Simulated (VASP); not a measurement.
A run of VASP 6.6.1:

File INCAR:

```
ALGO     = Normal         # electronic algorithm
EDIFF    = 1E-6           # SCF threshold, eV
ENCUT    = 520            # plane-wave cutoff, eV
GGA      = PE             # functional
ISIF     = 2              # what is computed and relaxed
ISMEAR   = -1             # smearing method
LASPH    = True           # aspherical terms in the spheres
LCHARG   = False          # write CHGCAR
LREAL    = False          # projectors in reciprocal space
LWAVE    = False          # write WAVECAR
NBANDS   = 32             # bands
NELM     = 80             # most SCF steps
PREC     = Accurate       # precision mode
SIGMA    = 0.05           # smearing width, eV
```

Contents of KPOINTS:

```
k-points
0
Gamma
  5 5 5
```

File POSCAR:

```
La3InB
1.0
    5.3990747918      0.0000000000      0.0000000000
    0.0000000000      5.3990747918      0.0000000000
    0.0000000000      0.0000000000      5.3990747918
La In B
3 1 1
Direct
    0.0000000000      0.5000000000      0.5000000000
    0.5000000000      0.5000000000      0.0000000000
    0.5000000000      0.0000000000      0.5000000000
    0.0000000000      0.0000000000      0.0000000000
    0.5000000000      0.5000000000      0.5000000000
```

Potentials or basis: VASP PAW PBE potentials, release 64 (La, In_d, B).

The run is started by

```bash
$ cat potpaw_PBE.64/La/POTCAR potpaw_PBE.64/In_d/POTCAR potpaw_PBE.64/B/POTCAR > POTCAR
$ mpirun -np 1 vasp_std > vasp.out
```

Hardware: 1 thread of Intel(R) Xeon(R) Platinum 8488C (Sapphire Rapids), with other jobs on the host.

Problem. How long does it take, and how much memory?

Solution. Run time: 44 s on 1 thread of Intel(R) Xeon(R) Platinum 8488C (Sapphire Rapids), on a shared host, peak memory 0.27 GiB. Counts: scf iterations 15, k points 10.
